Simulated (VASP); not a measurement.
# Si: single point with PBE

Si:

```xyz
2
Lattice="0.0000 2.7200 2.7200 2.7200 0.0000 2.7200 2.7200 2.7200 0.0000" Properties=species:S:1:pos:R:3 pbc="T T T"
Si    0.0000    0.0000    0.0000
Si    1.3600    1.3600    1.3600
```

| Item | Value |
| --- | --- |
| Program | VASP 6.6.1 |
| Task | single point |
| Functional | PBE |
| Potentials or basis | VASP PAW PBE potentials, release 64 (Si) |
| Cutoff | 500 eV |
| k mesh | 12 × 12 × 12 |
| Occupations | gaussian, width 0.02 eV |
| Spin | no spin polarisation |

The pressure is 1.5 GPa and the band gap on the k mesh is 0.58 eV (least direct gap 2.56 eV).

Levels at points of the mesh, in eV from the valence-band top:
| k point | band 2 | band 3 | band 4 | band 5 | band 6 | band 7 |
| --- | --- | --- | --- | --- | --- | --- |
| (0.00, 0.00, 0.00) | 0.00 | 0.00 | 0.00 | 2.56 | 2.56 | 2.56 |
| (0.50, 0.00, 0.00) | -6.94 | -1.19 | -1.19 | 1.52 | 3.34 | 3.34 |
| (0.50, 0.50, 0.00) | -7.80 | -2.84 | -2.84 | 0.72 | 0.72 | 10.07 |

It took 18 s on 1 thread of Intel Xeon 8481C, on a shared host, peak memory 0.16 GiB.

A k mesh can miss the band edges.
